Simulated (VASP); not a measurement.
## In16HO24 (a cell with a defect): single point with LDA

The system is In16HO24 (a cell with a defect).

```
CELL_PARAMETERS angstrom
-5.14428 5.14428 5.14428
5.14428 -5.14428 5.14428
5.14428 5.14428 -5.14428
ATOMIC_POSITIONS crystal
In 0.28960 0.53025 0.77447
In 0.71858 0.46132 0.24929
In 0.99937 0.49619 0.00126
In 0.99688 0.99766 0.49784
In 0.74811 0.27718 0.53032
In 0.25989 0.74097 0.46671
In 0.78192 0.02731 0.74522
In 0.21457 0.96706 0.24343
In 0.53305 0.74284 0.28185
In 0.74975 0.77532 0.03094
In 0.49644 0.99306 0.99254
In 0.50670 0.49976 0.50293
In 0.24879 0.20995 0.96621
In 0.46876 0.25062 0.71789
In 0.94966 0.22865 0.19701
In 0.03170 0.74265 0.77854
O 0.52685 0.76080 0.53892
O 0.77266 0.53710 0.53383
O 0.50993 0.23258 0.96343
O 0.77107 0.72068 0.26247
O 0.20040 0.41960 0.46853
O 0.26948 0.99821 0.03464
O 0.45366 0.45765 0.22904
O 0.95490 0.72144 0.98944
O 0.73201 0.22002 0.26645
O 0.97797 0.50761 0.24898
O 0.23583 0.97305 0.50623
O 0.04064 0.26542 0.00529
O 0.03577 0.48801 0.76603
O 0.71863 0.97841 0.94350
O 0.27399 0.73837 0.22546
O 0.98888 0.94878 0.72376
O 0.72705 0.25989 0.76961
O 0.26031 0.75422 0.71405
O 0.22815 0.26587 0.74071
O 0.49685 0.76520 0.04071
O 0.00064 0.03344 0.26359
O 0.76021 0.02908 0.48997
O 0.53910 0.53239 0.76831
O 0.46136 0.22785 0.45304
H 0.14510 0.49762 0.48847
```

- Program: VASP 6.6.1
- Task: single point
- Functional: LDA
- Potentials or basis: VASP PAW LDA potentials, release 64 (In_d, O, H)
- Cutoff: 520 eV
- k mesh: 1 × 1 × 1, shifted
- Occupations: fermi-dirac, width 0.01 eV
- Spin: no spin polarisation

| Item | Value |
| --- | --- |
| Largest force | 0.496 eV/Å |

Forces on the atoms (eV/Å):
```
In  -0.055  0.001  0.024
In   0.019  0.003 -0.067
In  -0.029 -0.014  0.039
In  -0.006  0.010  0.002
In   0.053 -0.001 -0.009
In   0.010 -0.071  0.083
In   0.006  0.011  0.048
In  -0.003  0.003 -0.053
In   0.008  0.034  0.020
In   0.047  0.009  0.008
In   0.018  0.034  0.006
In  -0.052  0.042  0.013
In  -0.047 -0.010  0.017
In  -0.015 -0.056 -0.006
In  -0.013  0.012 -0.047
In   0.031  0.023 -0.031
O   -0.106 -0.103  0.011
O   -0.081  0.022 -0.108
O    0.077 -0.010 -0.107
O    0.104 -0.089 -0.032
O   -0.323  0.258  0.043
O   -0.104 -0.094 -0.012
O   -0.005  0.106  0.091
O    0.023  0.116  0.072
O    0.007 -0.116  0.107
O   -0.103  0.069 -0.010
O   -0.044 -0.069  0.066
O   -0.009 -0.119 -0.104
O    0.112 -0.060  0.040
O    0.140  0.085  0.046
O    0.107  0.038 -0.134
O    0.087  0.011  0.109
O   -0.080 -0.024  0.109
O   -0.029  0.075 -0.067
O   -0.072  0.089  0.028
O   -0.128 -0.006  0.059
O   -0.099 -0.035 -0.111
O    0.020  0.125 -0.084
O    0.018 -0.091 -0.092
O    0.112  0.078 -0.009
H    0.403 -0.286  0.039
```

Levels at points of the mesh, in eV from the Fermi level:
| k point | band 173 | band 174 | band 175 | band 176 | band 177 | band 178 | band 179 | band 180 |
| --- | --- | --- | --- | --- | --- | --- | --- | --- |
| (0.25, 0.25, 0.25) | -0.32 | -0.31 | -0.30 | -0.28 | 3.09 | 3.20 | 3.25 | 3.28 |

It took 7.9 min on 1 thread of Oxide Virtual Turin-like Processor, on a shared host, peak memory 0.49 GiB.

Caveat: the k points lie up to 0.86 Å⁻¹ apart, too coarse for converged energies, forces and pressures; the cell carries a net charge on a neutralising background, which shifts energy and pressure; the cell is charged against a uniform background, so pressure and absolute levels hang on convention; spin-orbit coupling is left out, which moves the levels of the heavy elements.
